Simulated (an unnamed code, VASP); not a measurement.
**Na3Li: VASP beside the unnamed code**

File INCAR:

```
PREC = Accurate
ENCUT = 600
EDIFF = 1E-6
ISMEAR = 0
SIGMA = 0.1
LREAL = F
LASPH = T
NELM = 80
ALGO = Normal
ISIF = 3
LWAVE = F
LCHARG = F
GGA = PE
IBRION = 2
NSW = 100
EDIFFG = -0.05
```

KPOINTS

```
regular mesh
0
Gamma
  4 4 4
```

The input POSCAR:

```
Na3Li
1.0
    4.4072490818      0.0000000000      0.0000000000
    0.0000000000      4.4072490818      0.0000000000
    0.0000000000      0.0000000000      4.4072490818
Na Li
3 1
Direct
    0.0000000000      0.5000000000      0.5000000000
    0.5000000000      0.0000000000      0.5000000000
    0.5000000000      0.5000000000      0.0000000000
    0.0000000000      0.0000000000      0.0000000000
```

Input for the unnamed code:

```yaml
crystal:
  lattice:
    - [4.4072490818, 0.0, 0.0]
    - [0.0, 4.4072490818, 0.0]
    - [0.0, 0.0, 4.4072490818]
  atoms:
    - { symbol: Na, position: [0.0, 0.5, 0.5] }
    - { symbol: Na, position: [0.5, 0.0, 0.5] }
    - { symbol: Na, position: [0.5, 0.5, 0.0] }
    - { symbol: Li, position: [0.0, 0.0, 0.0] }
basis:
  ecutwfc: 420
kpoints:
  mp_grid: { grid: [4, 4, 4] }
hamiltonian:
  xc: pbe
scf:
  occupations: { method: gaussian, width: 0.1 }
output:
  forces: true
  stress: true
  eigenvalues: true
relax:
  adjacent_minimum: "off"
  f_tol: 0.05
  max_steps: 80
  cell: { stress_tol: 0.5 }
```

Alike in both runs: task relaxation of cell and atoms; functional PBE; k mesh 4 × 4 × 4; occupations gaussian, width 0.1 eV; no spin polarisation.

|  | VASP | unnamed code |
| --- | --- | --- |
| version | VASP 6.6.1 | unnamed code |
| potentials or method | VASP PAW PBE potentials, release 64 (Na_pv, Li_sv), cutoff 600 eV | scalar-relativistic, plane waves, PAW |
| valence electrons in the cell | 24 | 30 |

The unnamed code gave:

| Quantity | Value |
| --- | --- |
| gap on the k mesh at the Fermi level, each at its own relaxed structure (eV) | none |
| relaxed volume (Å³/atom) | 32.16 |
| relaxed length of the cell vector where the two differ most in proportion (Å) | 5.048 |

Problem. Estimate VASP's values.

Solution. gap on the k mesh at the Fermi level, each at its own relaxed structure (eV): none; relaxed volume (Å³/atom): 31.94; relaxed length of the cell vector where the two differ most in proportion (Å): 5.037.

A gap of «none» marks a metal or a gap that the smearing closes. VASP's potentials hold 24 valence electrons a cell and the unnamed code's 30, so a difference there can come from the potentials and not from the codes.

Noted on VASP's run: the cutoff is under 1.25 times that of the potentials, so the pressure is a little rough; the volume moved by over 15 %.
